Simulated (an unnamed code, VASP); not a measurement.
# One calculation of MgSe, two programs

Contents of INCAR:

```
ALGO = Normal
EDIFF = 1E-6
ENCUT = 600
GGA_COMPAT = False
ISIF = 2
ISMEAR = 0
LASPH = True
LCHARG = False
LREAL = False
LWAVE = False
NBANDS = 11
NELM = 120
PREC = Accurate
SIGMA = 0.05
```

The input KPOINTS:

```
k-points
0
Gamma
  6 6 6
```

File POSCAR:

```
MgSe
1.0
    3.2735760263      0.0000000000      0.0000000000
    0.0000000000      3.2735760263      0.0000000000
    0.0000000000      0.0000000000      3.2735760263
Mg Se
1 1
Direct
    0.0000000000      0.0000000000      0.0000000000
    0.5000000000      0.5000000000      0.5000000000
```

Input for the unnamed code:

```yaml
crystal:
  lattice:
    - [3.2735760263, 0.0, 0.0]
    - [0.0, 3.2735760263, 0.0]
    - [0.0, 0.0, 3.2735760263]
  atoms:
    - { symbol: Mg, position: [0.0, 0.0, 0.0] }
    - { symbol: Se, position: [0.5, 0.5, 0.5] }
basis:
  ecutwfc: 420
kpoints:
  mp_grid: { grid: [6, 6, 6] }
hamiltonian:
  xc: lda
scf:
  occupations: { method: gaussian, width: 0.05 }
output:
  forces: true
  stress: true
  eigenvalues: true
```

Alike in both runs: task single point; functional LDA; k mesh 6 × 6 × 6; occupations gaussian, width 0.05 eV; no spin polarisation.

|  | VASP | unnamed code |
| --- | --- | --- |
| version | VASP 6.6.1 | unnamed code |
| potentials or method | VASP PAW LDA potentials, release 64 (Mg, Se), cutoff 600 eV | scalar-relativistic, plane waves, PAW |
| valence electrons in the cell | 8 | 26 |

The unnamed code gave:

* gap on the k mesh at the Fermi level (eV): none
* pressure (GPa): 7.2

Question: Which values does VASP return?

Answer: gap on the k mesh at the Fermi level (eV): none; pressure (GPa): 6.9.

LDA's correlation is that of Perdew and Zunger in VASP and of Perdew and Wang (1992) in the unnamed code. A gap of «none» marks a metal or a gap that the smearing closes. VASP's potentials hold 8 valence electrons a cell and the unnamed code's 26, so a difference there can come from the potentials and not from the codes.

Run times:

- unnamed code: 1.4 s of wall time on 1 thread (processor not recorded), started by `dft run input.yaml --threads 1 --pin off --max-ram 1228MiB --backend cpu --events-out ev --progress --plain --runs-dir out`.

Each run was timed once on a host shared with other jobs, which can slow it. A time includes anything else that the run computed. The unnamed code was a development build.
